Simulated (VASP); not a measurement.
**Zn: elastic constants with PBEsol**

The system is Zn.

```xyz
2
Lattice="2.6287 0.0000 0.0000 -1.3144 2.2765 0.0000 0.0000 0.0000 4.6362" Properties=species:S:1:pos:R:3 pbc="T T T"
Zn    0.0000    1.5177    1.1591
Zn    1.3144    0.7588    3.4772
```

```
Program                   : VASP 6.6.1
Task                      : elastic constants
Functional                : PBEsol
Potentials or basis       : VASP PAW PBE potentials, release 64 (Zn)
Cutoff                    : 600 eV
k mesh                    : 20 × 20 × 10
Occupations               : fermi-dirac, width 0.1 eV
Spin                      : no spin polarisation
Dipole correction         : no
Ions in elastic constants : relaxed
Further INCAR settings    : ALGO = Normal; EDIFF = 1e-08; NBANDS = 19; IBRION = 6; POTIM = 0.015; NSW = 1; ISIF = 3
```

| Quantity | Value |
| --- | --- |
| Voigt bulk modulus | 100 GPa |
| Highest phonon frequency at Γ | 178 cm⁻¹ |

Phonon frequencies in cm⁻¹ (negative: imaginary):
```tsv
q point	frequencies
(0.000, 0.000, 0.000)	0 0 0 84 84 178
```

Elastic tensor in Voigt notation (GPa, in the Cartesian axes of the cell as first typed):
```
198  56  70   0   0   0
 56 198  70   0   0   0
 70  70 109   0   0   0
  0   0   0  45   0   0
  0   0   0   0  45   0
  0   0   0   0   0  71
```

Clamped-ion elastic tensor (GPa):
```
198  55  70   0   0   0
 55 198  70   0   0   0
 70  70 109   0   0   0
  0   0   0  45   0   0
  0   0   0   0  45   0
  0   0   0   0   0  72
```

It took 29 min on 4 MPI ranks on AMD EPYC 9755 128-Core Processor, with other jobs on the host, peak memory 1.1 GiB a rank.

Note on the elastic constants: the cell is under a pressure of 1.4 GPa, the mean of the first three numbers on OUTCAR's first "in kB" line. By the convention of its IBRION = 6 tables, VASP leaves the pressure out of the nine constants of the upper-left block (C11, C12, …, C33). The slopes of stress against strain, which give the moduli and decide stability, include it. So 1.4 GPa was added to those nine, and the others, such as C44, are unchanged. That makes C11 198 GPa in place of 196, and the Voigt bulk modulus 100 GPa in place of 98.

Caveat: the cell is under stress, which shifts elastic constants; the PAW data sets were made with another functional, which shifts forces and pressure a little.
